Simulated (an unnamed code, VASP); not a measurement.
# Hf2N in VASP and in the unnamed code

```
CELL_PARAMETERS angstrom
5.29554 0.00000 0.00000
0.00000 5.29554 0.00000
0.00000 0.00000 3.22745
ATOMIC_POSITIONS crystal
Hf 0.30214 0.28879 0.00000
Hf 0.69786 0.71121 0.00000
Hf 0.80214 0.21121 0.50000
Hf 0.19786 0.78879 0.50000
N 0.00000 0.00000 0.00000
N 0.50000 0.50000 0.50000
```

Change from the starting cell: mode 4 (21.0 1/cm) frozen in, largest displacement +0.050 Å.

Alike in both runs: task single point; functional PBEsol; k mesh 10 × 10 × 14; occupations gaussian, width 0.15 eV; no spin polarisation.

|  | VASP | unnamed code |
| --- | --- | --- |
| version | VASP 6.6.1 | unnamed code |
| potentials or method | VASP PAW PBE potentials, release 64 (Hf_pv, N) | scalar-relativistic, plane waves, PAW |
| plane-wave cutoff (eV) | 520 | 420 |
| valence electrons in the cell | 50 | 114 |

```tsv
	VASP	unnamed code	unnamed code less VASP
gap on the k mesh at the Fermi level (eV)	none	none	-
pressure (GPa)	-1.0	0.0	+0.98
traceless stress, the component that is largest in VASP (GPa)	1.36	1.30	-0.061
rms of the force components (eV/Å)	0.010	0.008	-0.0017
```

VASP's potentials were made for PBE, not for PBEsol. Atom by atom the forces differ by 0.004 eV/Å (rms over components). A gap of «none» marks a metal or a gap that the smearing closes. VASP's potentials hold 50 valence electrons a cell and the unnamed code's 114, so a difference there can come from the potentials and not from the codes.

Neither program's run includes spin-orbit coupling.

Cost of the runs:

|  | VASP | unnamed code |
| --- | --- | --- |
| wall time | not given | 29 s |
| run on | 1 core | 2 threads |
| processor | Intel Xeon 6975P-C (Granite Rapids) | Intel Xeon Platinum 8488C (Sapphire Rapids) |
| launch command | `mpirun -np 1 vasp_std > vasp.out` | `dft run input.yaml --threads 2 --pin off --max-ram 5120MiB --backend cpu --events-out ev --progress --plain --runs-dir out` |

Each time is that of a single run on a host shared with other jobs, which can slow it. A time includes anything else that the run computed. The unnamed code was a development build. These times show the scale of the cost.
